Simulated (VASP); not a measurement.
## Mg2Ge: elastic constants with r2SCAN

Crystal: Mg2Ge.

```
Mg Ge
1.0
     0.00000    3.18353    3.18353
     3.18353    0.00000    3.18353
     3.18353    3.18353    0.00000
Mg Ge
2 1
Direct
  0.25000 0.25000 0.25000
  0.75000 0.75000 0.75000
  0.00000 0.00000 0.00000
```

```yaml
Program: VASP 6.6.1
Task: elastic constants
Functional: r2SCAN
Potentials_or_basis: VASP PAW PBE potentials, release 64 (Mg, Ge_d)
Cutoff: 660 eV
k_mesh: 6 × 6 × 6
Occupations: gaussian, width 0.01 eV
Spin: no spin polarisation
Dipole_correction: no
Ions_in_elastic_constants: relaxed
Further_INCAR_settings: ALGO = Normal; EDIFF = 1e-08; NBANDS = 16; IBRION = 6; POTIM = 0.015; NSW = 1; ISIF = 3
```

```yaml
Elastic_constants_C11_C12_C44: 124, 21, 48 GPa
Voigt_bulk_modulus: 55 GPa
Highest_phonon_frequency_at_Γ: 262 cm⁻¹
```

Phonon frequencies in cm⁻¹ (negative: imaginary):
| q point | frequencies |
| --- | --- |
| (0.000, 0.000, 0.000) | 0 0 0 219 219 219 262 262 262 |

Elastic tensor in Voigt notation (GPa, in the Cartesian axes of the cell as first typed):
```
124  21  21   0   0   0
 21 124  21   0   0   0
 21  21 124   0   0   0
  0   0   0  48   0   0
  0   0   0   0  48   0
  0   0   0   0   0  48
```

Clamped-ion elastic tensor (GPa):
```
124  21  21   0   0   0
 21 124  21   0   0   0
 21  21 124   0   0   0
  0   0   0  49   0   0
  0   0   0   0  49   0
  0   0   0   0   0  49
```

Wall time 26 min on 4 MPI ranks on Intel(R) Xeon(R) Platinum 8259CL CPU @ 2.50GHz (Skylake/Cascade Lake) (shared host), peak memory 0.41 GiB a rank.

On the elastic constants: the cell is under a tension of 0.31 GPa (a pressure of −0.31 GPa), the mean of the first three numbers on the first "in kB" line of OUTCAR. By convention, VASP's IBRION = 6 tables give the curvature of the energy in logarithmic strain, while the moduli and stability follow from the slopes of stress against strain. In a stressed cell the two differ by the pressure in the nine constants of the upper-left block (C11, C12, …, C33). So 0.31 GPa was taken from those nine, and the others, such as C44, are unchanged.

Caveat: the PAW data sets were made with another functional, which shifts forces and pressure a little.
